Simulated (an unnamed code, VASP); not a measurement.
# Nb2Te6Mo in VASP and in the unnamed code

```
Nb Te Mo
1.0
     6.26302    0.00000    0.00000
    -3.13151    5.42394    0.00000
     0.00000    0.00000    7.77730
Nb Te Mo
2 6 1
Direct
  0.33333 0.66667 0.00000
  0.66667 0.33333 0.00000
  0.67082 0.00000 0.76142
  0.32918 0.32918 0.76142
  0.00000 0.67082 0.76142
  0.32918 0.00000 0.23858
  0.00000 0.32918 0.23858
  0.67082 0.67082 0.23858
  0.00000 0.00000 0.00000
```

Alike in both runs: functional PBE; k mesh 6 × 6 × 6; occupations fermi-dirac, width 0.15 eV; no spin polarisation.

The unnamed code relaxed the structure, and its values are those at the end. VASP's run is a single point on that final structure, the one shown.

|  | VASP | unnamed code |
| --- | --- | --- |
| version | VASP 6.6.1 | unnamed code |
| potentials or method | VASP PAW PBE potentials, release 64 (Nb_sv, Te, Mo_sv) | scalar-relativistic, plane waves, PAW |
| plane-wave cutoff (eV) | 500 | 420 |
| valence electrons in the cell | 76 | 136 |

VASP gave:

* gap on the k mesh at the Fermi level (eV): none
* pressure (GPa): -0.1

Q: Estimate the unnamed code's values.

A: gap on the k mesh at the Fermi level (eV): none; pressure (GPa): 0.0.

A gap of «none» marks a metal or a gap that the smearing closes. With one functional, cell and mesh, what is left measures potentials, basis and numerics. VASP's potentials hold 76 valence electrons a cell and the unnamed code's 136, so a difference there can come from the potentials and not from the codes.

Neither program's run includes spin-orbit coupling.

Run times:

- unnamed code: 112 s of wall time on 1 thread of an AMD EPYC 9R45 (Zen 5), started by `dft run input.yaml --threads 1 --pin off --max-ram 2560MiB --backend cpu --events-out ev --progress --plain --runs-dir out`.

Each time is that of a single run on a shared host, so it is rough. The unnamed code's time covers its whole relaxation, of 6 steps. The unnamed code was a development build. These times show the scale of the cost.
